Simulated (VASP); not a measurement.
# Ag: electric field gradients with LDA

The system is Ag.

```xyz
1
Lattice="0.0204 2.0533 2.0533 2.0533 0.0204 2.0533 2.0533 2.0533 0.0204" Properties=species:S:1:pos:R:3 pbc="T T T"
Ag    0.0000    0.0000    0.0000
```

This cell differs from its parent crystal: equal xy, yz and zx shear strains of +1 %.

* Program: VASP 6.6.1
* Task: electric field gradients
* Functional: LDA
* Potentials or basis: VASP PAW LDA potentials, release 64 (Ag)
* Cutoff: 520 eV
* k mesh: 15 × 15 × 15
* Occupations: fermi-dirac, width 0.05 eV
* Spin: no spin polarisation
* Dipole correction: no
* Further INCAR settings: ALGO = Normal; EDIFF = 1e-08; NBANDS = 12

```yaml
Pressure: -7.3 GPa
Band_gap_on_the_k_mesh: zero (an odd number of electrons rules out a gap without spin polarisation)
Largest_electric_field_gradient_by_atom: Ag +0.3 V/Å²
```

Stress tensor (GPa, compression positive):
```
-7.26 -0.20 -0.20
-0.20 -7.26 -0.20
-0.20 -0.20 -7.26
```

Levels at points of the mesh, in eV from the Fermi level:
```
           k point  band 2  band 3  band 4  band 5  band 6  band 7  band 8  band 9  band 10  band 11
(0.00, 0.00, 0.00)   -4.96   -4.87   -4.87   -3.84   -3.84   15.89   19.07   19.57    19.57    24.37
```

Electric field gradients, principal values (V/Å²):
```tsv
atom	least	middle	greatest (by size)
1 Ag	-0.160	-0.160	0.320
```

Wall time 52 s on 1 thread of Intel(R) Xeon(R) Platinum 8259CL CPU @ 2.50GHz (Skylake/Cascade Lake) (shared host), peak memory 0.18 GiB.

Caveat: the cell differs from its parent crystal (equal xy, yz and zx shear strains of +1 %); the cell stands under tension; without QUAD_EFG the Cq values of the log hold for a quadrupole moment of 1 mb, not for the nuclei.
